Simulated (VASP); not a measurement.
# Te4MoW (an interface model) (r.s) in VASP: relaxation of the atoms with PBEsol+D4

Aim: the relaxation of the atoms of Te4MoW (an interface model) (r.s) with PBEsol+D4.

All numbers are computed with VASP 6.6.1; they aren't measurements. Logs are shortened: lines on timing, memory, paths and dates and some standing lists are left out, and cuts for length are marked.

### Step 1. The cell of the first run

The cell holds layers of an interface, 6 atoms: a = 3.464 Å, b = 3.464 Å, c = 25.460 Å, α = 90.00°, β = 90.00°, γ = 120.00°.

### Step 2. Relaxation of the atoms, PBEsol+D4

Input file INCAR:

```
SYSTEM = Te4MoW
ALGO = Normal
DIPOL = 0.5 0.5 0.500
EDIFF = 1E-7
EDIFFG = -0.006
ENCUT = 450
GGA = PS
GGA_COMPAT = .False.
IBRION = 2
IDIPOL = 3
ISIF = 2
ISMEAR = 0
IVDW = 13
LASPH = .True.
LCHARG = .False.
LDIPOL = .True.
LREAL = .False.
LWAVE = .False.
NELM = 120
NELMDL = -8
NELMIN = 4
NSW = 90
PREC = Accurate
SIGMA = 0.04
```

Input file KPOINTS:

```
k-points
0
Gamma
  12 12 1
  0 0 0
```

Input file POSCAR:

```
Te4MoW
1.0
    3.4639828055      0.0000000000      0.0000000000
   -1.7319914028      2.9998970869      0.0000000000
    0.0000000000      0.0000000000     25.4600000000
Te Mo W
4 1 1
Selective dynamics
Direct
    0.6666670000      0.3333330000      0.2945797329  F F T
    0.6666670000      0.3333330000      0.4367635507  T T T
    0.3333330000      0.6666670000      0.5624509034  F F T
    0.3333330000      0.6666670000      0.7054202671  T T T
    0.3333330000      0.6666670000      0.3656716418  T T T
    0.6666670000      0.3333330000      0.6339355852  T T T
```

Potentials or basis: VASP PAW PBE potentials, release 64 (Te, Mo_sv, W_sv).

On the command line:

```
> cat potpaw_PBE.64/Te/POTCAR potpaw_PBE.64/Mo_sv/POTCAR potpaw_PBE.64/W_sv/POTCAR > POTCAR
> mpirun -np 1 vasp_std > vasp.out
```

OUTCAR:

```text
SYSTEM = Te4MoW
   EDIFF = 1E-7
   EDIFFG = -0.006
   ENCUT = 450
   GGA = PS
   IBRION = 2
   ISIF = 2
   ISMEAR = 0
   IVDW = 13
   LASPH = .True.
   LREAL = .False.
   NELM = 120
   NELMDL = -8
   NELMIN = 4
   NSW = 90
   PREC = Accurate

 ion  position               nearest neighbor table
   1  0.667  0.333  0.295-   5 2.70   5 2.70   5 2.70   2 3.62
   2  0.667  0.333  0.437-   5 2.70   5 2.70   5 2.70   1 3.62
   3  0.333  0.667  0.562-   6 2.70   6 2.70   6 2.70   4 3.64
   4  0.333  0.667  0.705-   6 2.70   6 2.70   6 2.70   3 3.64
   5  0.333  0.667  0.366-   1 2.70   2 2.70   1 2.70   2 2.70   1 2.70   2 2.70
   6  0.667  0.333  0.634-   3 2.70   4 2.70   3 2.70   4 2.70   3 2.70   4 2.70

  LATTYP: Found a hexagonal cell.
 ALAT       =     3.4639828055
 C/A-ratio  =     7.3499210099

  Lattice vectors:

 A1 = (   3.4639828055,   0.0000000000,   0.0000000000)
 A2 = (  -1.7319914028,   2.9998970869,   0.0000000000)
 A3 = (   0.0000000000,   0.0000000000,  25.4600000000)

Analysis of symmetry for initial positions (statically):
=====================================================================
 Subroutine PRICEL returns:
 Original cell was already a primitive cell.

 Routine SETGRP: Setting up the symmetry group for a
 hexagonal supercell.

 Subroutine GETGRP returns: Found  6 space group operations
 (whereof  6 operations were pure point group operations)
 out of a pool of 24 trial point group operations.

The static configuration has the point symmetry C_3v.

Analysis of symmetry for dynamics (positions and initial velocities):
=====================================================================
 Subroutine PRICEL returns:
 Original cell was already a primitive cell.

 Routine SETGRP: Setting up the symmetry group for a
 hexagonal supercell.

 Subroutine GETGRP returns: Found  6 space group operations
 (whereof  6 operations were pure point group operations)
 out of a pool of 24 trial point group operations.

The dynamic configuration has the point symmetry C_3v.

Analysis of constrained symmetry for selective dynamics:
=====================================================================
 Subroutine PRICEL returns:
 Original cell was already a primitive cell.

 Routine SETGRP: Setting up the symmetry group for a
 hexagonal supercell.

 Subroutine GETGRP returns: Found  6 space group operations
 (whereof  6 operations were pure point group operations)
 out of a pool of 24 trial point group operations.

The constrained configuration has the point symmetry C_3v.

 Subroutine INISYM returns: Found  6 space group operations
 (whereof  6 operations are pure point group operations),
 and found     1 'primitive' translations

----------------------------------------------------------------------------------------

                                     Primitive cell

  volume of cell :     264.5699

  direct lattice vectors                    reciprocal lattice vectors
     3.463982806  0.000000000  0.000000000     0.288685036  0.166672384  0.000000000
    -1.731991403  2.999897087  0.000000000     0.000000000  0.333344769  0.000000000
     0.000000000  0.000000000 25.460000000     0.000000000  0.000000000  0.039277298

  length of vectors
     3.463982806  3.463982787 25.460000000     0.333344767  0.333344769  0.039277298

  position of ions in fractional coordinates (direct lattice)
     0.666667000  0.333333000  0.294579733
     0.666667000  0.333333000  0.436763551
     0.333333000  0.666667000  0.562450903
     0.333333000  0.666667000  0.705420267
     0.333333000  0.666667000  0.365671642
     0.666667000  0.333333000  0.633935585

  ion indices of the primitive-cell ions
   primitive index   ion index
                 1           1
                 2           2
                 3           3
                 4           4
                 5           5
                 6           6

----------------------------------------------------------------------------------------

 KPOINTS: k-points

Automatic generation of k-mesh.
 Grid dimensions read from file:
 generate k-points for:   12   12    1

 Generating k-lattice:

  Cartesian coordinates                     Fractional coordinates (reciprocal lattice)
     0.024057086  0.013889365  0.000000000     0.083333333  0.000000000  0.000000000
     0.000000000  0.027778731  0.000000000     0.000000000  0.083333333  0.000000000
     0.000000000  0.000000000  0.039277298     0.000000000  0.000000000  1.000000000

  Length of vectors
     0.027778731  0.027778731  0.039277298

  Shift w.r.t. Gamma in fractional coordinates (k-lattice)
     0.000000000  0.000000000  0.000000000

 Subroutine IBZKPT returns following result:
 ===========================================

 Found     19 irreducible k-points:

 Following reciprocal coordinates:
            Coordinates               Weight
  0.000000  0.000000  0.000000      1.000000
  0.083333  0.000000  0.000000      6.000000
  0.166667  0.000000  0.000000      6.000000
  0.250000 -0.000000  0.000000      6.000000
  0.333333 -0.000000  0.000000      6.000000
  0.416667  0.000000  0.000000      6.000000
[... 11 lines left out ...]
  0.333333  0.250000  0.000000     12.000000
  0.333333  0.333333  0.000000      2.000000
   k-points           NKPTS =     19   k-points in BZ     NKDIM =     19   number of bands    NBANDS=     31
   number of dos      NEDOS =    301   number of ions     NIONS =      6
   total plane-waves  NPLWV = 103680
   dimension x,y,z NGX =    24 NGY =   24 NGZ =  180
   dimension x,y,z NGXF=    48 NGYF=   48 NGZF=  360
   ions per type =               4   1   1
   NGX,Y,Z   is equivalent  to a cutoff of  11.52, 11.52, 11.75 a.u.
   NGXF,Y,Z  is equivalent  to a cutoff of  23.04, 23.04, 23.51 a.u.
 SYSTEM =  Te4MoW
   PREC   = accura    normal or accurate (medium, high low for compatibility)
   ISTART =      0    job   : 0-new  1-cont  2-samecut
   ICHARG =      2    charge: 1-file 2-atom 10-const
   ISPIN  =      1    spin polarized calculation?
   LNONCOLLINEAR =      F non collinear calculations
   LSORBIT =      F    spin-orbit coupling
   LASPH  =      T    aspherical Exc in radial PAW
   ENCUT  =  450.0 eV  33.07 Ry    5.75 a.u.   5.99  5.99 44.04*2*pi/ulx,y,z
   NELM   =    120;   NELMIN=  4; NELMDL= -8     # of ELM steps
   EDIFF  = 0.1E-06   stopping-criterion for ELM
   LREAL  =      F    real-space projection
   EDIFFG = -.6E-02   stopping-criterion for IOM
   NSW    =     90    number of steps for IOM
   IBRION =      2    ionic relax: 0-MD 1-quasi-New 2-CG
   NFREE  =      1    steps in history (QN), initial steepest desc. (CG)
   ISIF   =      2    stress and relaxation
   ISYM   =      2    0-nonsym 1-usesym 2-fastsym
   POTIM  = 0.5000    time-step for ionic-motion
   TEBEG  =    0.0;   TEEND  =   0.0 temperature during run
   PSTRESS=    0.0 pullay stress
   NELECT =      52.0000    total number of electrons
   NUPDOWN=      -1.0000    fix difference up-down
   EMIN   =  10.00;   EMAX   =-10.00  energy-range for DOS
   EFERMI =   0.00;   METHOD = LEGACY
   ISMEAR =     0;   SIGMA  =   0.04  broadening in eV -4-tet -1-fermi 0-gaus
   EFERMI_NEDOS =   21; number of points for ismear=-14 and -15
   IALGO  =     38    algorithm
   IMIX   =      4    mixing-type and parameters
     AMIX     =   0.40;   BMIX     =  1.00
     AMIX_MAG =   1.60;   BMIX_MAG =  1.00
  volume/ion in A,a.u.               =      44.09       297.57
  Fermi-wavevector in a.u.,A,eV,Ry     =   0.951837  1.798711 12.326785  0.905993
  Thomas-Fermi vector in A             =   2.080344
   LORBIT       =      0    0 simple, 1 ext, 2 COOP (PROOUT), +10 PAW based schemes
   GGA     = PS    functional components
   LHFCALC =     F    Hartree Fock is set to
   AEXX    =    0.0000 exact exchange contribution
   IVDW    =    13    specifies the selected vdW correction
   LEPSILON=     F    determine dielectric tensor
   LRPA    =     F    only Hartree local field effects (RPA)
 conjugate gradient relaxation of ions
 non-spin polarized calculation
 Gauss-broadening in eV      SIGMA  =   0.04
  energy-cutoff  :      450.00
  volume of cell :      264.57
 maximum number of plane-waves:      5808
 NGX is ok and might be reduce to    24
   NGX = 11   NGY = 11   NGZ = 89

 dipolmoment           0.000000      0.000000      0.003115 electrons x Angstroem

--------------------------------------- Ionic step        1  -------------------------------------------

 number of electron      51.9999998 magnetization

 Free energy of the ion-electron system (eV)
  ---------------------------------------------------
  ext. energy  EPLUGINS =         0.00000000
  ---------------------------------------------------
  free energy    TOTEN  =       -40.71286799 eV

  energy without entropy =      -40.71286799  energy(sigma->0) =      -40.71286799

------------------------ aborting loop because EDIFF is reached ----------------------------------------

  DFT-D4 for vdW energy calculation

  Edisp (eV):   -1.71620
[... 117 lines left out ...]
  FREE ENERGIE OF THE ION-ELECTRON SYSTEM (eV)
  ---------------------------------------------------
  free  energy   TOTEN  =       -42.4295137103 eV

  energy  without entropy=      -42.4295137103  energy(sigma->0) =      -42.42951371

 vacuum level on the upper side and lower side of the slab       (xc-potential included)        -0.093        -0.042

[... ionic steps 4 to 17 ...]

--------------------------------------- Ionic step       18  -------------------------------------------

 number of electron      52.0000002 magnetization

------------------------ aborting loop because EDIFF is reached ----------------------------------------
[... 83 lines left out ...]
--------------------------------------- Ionic step       20  -------------------------------------------

 number of electron      52.0000002 magnetization

 dipolmoment           0.000000      0.000000     -0.003282 electrons x Angstroem

 Free energy of the ion-electron system (eV)
  ---------------------------------------------------
  ext. energy  EPLUGINS =         0.00000000
  ---------------------------------------------------
  free energy    TOTEN  =       -40.70732793 eV

  energy without entropy =      -40.70732793  energy(sigma->0) =      -40.70732793

 E-fermi :   2.7493     XC(G=0):  -6.2910

 val. band max:        2.4941811281   @ k =   0.0000   0.0000   0.0000
 cond. band min:       3.3920777913   @ k =   0.2500   0.1667   0.0000
 fundamental gap:      0.8978966633
 Fermi energy:         2.7493216236

 k-point     1 :       0.0000    0.0000    0.0000
  band No.  band energies     occupation
      1     -71.3969      2.00000
      2     -58.2344      2.00000
      3     -35.6611      2.00000
      4     -35.5592      2.00000
      5     -35.5592      2.00000
      6     -32.4654      2.00000
[... 635 lines left out ...]
     30       4.5628      0.00000
     31       4.8993      0.00000

------------------------ aborting loop because EDIFF is reached ----------------------------------------

 vacuum level on the upper side and lower side of the slab       (xc-potential included)        -0.083         0.011

  DFT-D4 for vdW energy calculation

  Edisp (eV):   -1.72338

  FORCE on cell =-STRESS in cart. coord.  units (eV):
  Direction    XX          YY          ZZ          XY          YZ          ZX
  --------------------------------------------------------------------------------------
  -------------------------------------------------------------------------------------
  Total      -0.07613    -0.07613    -0.07129     0.00000     0.00000     0.00000
  in kB      -0.46105    -0.46105    -0.43170     0.00000     0.00000     0.00000
  external pressure =       -0.45 kB  Pullay stress =        0.00 kB
[... 21 lines left out ...]
  FREE ENERGIE OF THE ION-ELECTRON SYSTEM (eV)
  ---------------------------------------------------
  free  energy   TOTEN  =       -42.4307087917 eV

  energy  without entropy=      -42.4307087917  energy(sigma->0) =      -42.43070879

 reached required accuracy - stopping structural energy minimisation

 vacuum level on the upper side and lower side of the slab         7.076         7.172
```

Run time: 13 min. Hardware: 1 thread of Intel Xeon Platinum 8559C (Emerald Rapids), shared host; peak memory 0.39 GiB.

Results:

- Free energy: -42.4307 eV
- Energy gained by relaxing: 0.3 meV/atom
- Ionic steps: 20
- Band gap on the k mesh: 0.90 eV, indirect (least direct gap 1.12 eV)
- Dispersion energy per atom: -0.287 eV

The path:
| step | energy change (eV) | largest force on free atoms (eV/Å) | pressure (GPa) |
| --- | --- | --- | --- |
| 1 | 0.0000 | 0.1047 | 0.00 |
| 2 | -0.0004 | 0.0587 | -0.08 |
| 3 | -0.0004 | 0.0477 | -0.08 |
| 4 | -0.0006 | 0.0178 | -0.13 |
| 5 | -0.0006 | 0.0226 | -0.13 |
| 6 | -0.0006 | 0.0197 | -0.13 |
| 7 | -0.0008 | 0.0279 | -0.12 |
| 8 | -0.0010 | 0.0598 | -0.09 |
| 9 | -0.0009 | 0.1491 | -0.04 |
| 10 | -0.0010 | 0.0819 | -0.08 |
| 11 | -0.0010 | 0.0809 | -0.08 |
| 12 | -0.0010 | 0.0776 | -0.07 |
| 13 | -0.0011 | 0.0715 | -0.07 |
| 14 | -0.0013 | 0.0590 | -0.06 |
| 15 | -0.0015 | 0.0339 | -0.04 |
| 16 | -0.0016 | 0.0338 | 0.01 |
| 17 | -0.0016 | 0.0304 | -0.01 |
| 18 | -0.0016 | 0.0229 | -0.02 |
| 19 | -0.0016 | 0.0060 | -0.04 |
| 20 | -0.0016 | 0.0010 | -0.05 |

Final structure:
```
Te Mo W
1.0
     3.46398    0.00000    0.00000
    -1.73199    2.99990    0.00000
     0.00000    0.00000   25.46000
Te Mo W
4 1 1
Direct
  0.66667 0.33333 0.29555
  0.66667 0.33333 0.43786
  0.33333 0.66667 0.56129
  0.33333 0.66667 0.70449
  0.33333 0.66667 0.36663
  0.66667 0.33333 0.63299
```

Caveat: the PAW data sets were made with another functional, which shifts forces and pressure a little; spin-orbit coupling is left out, which moves the levels of the heavy elements.
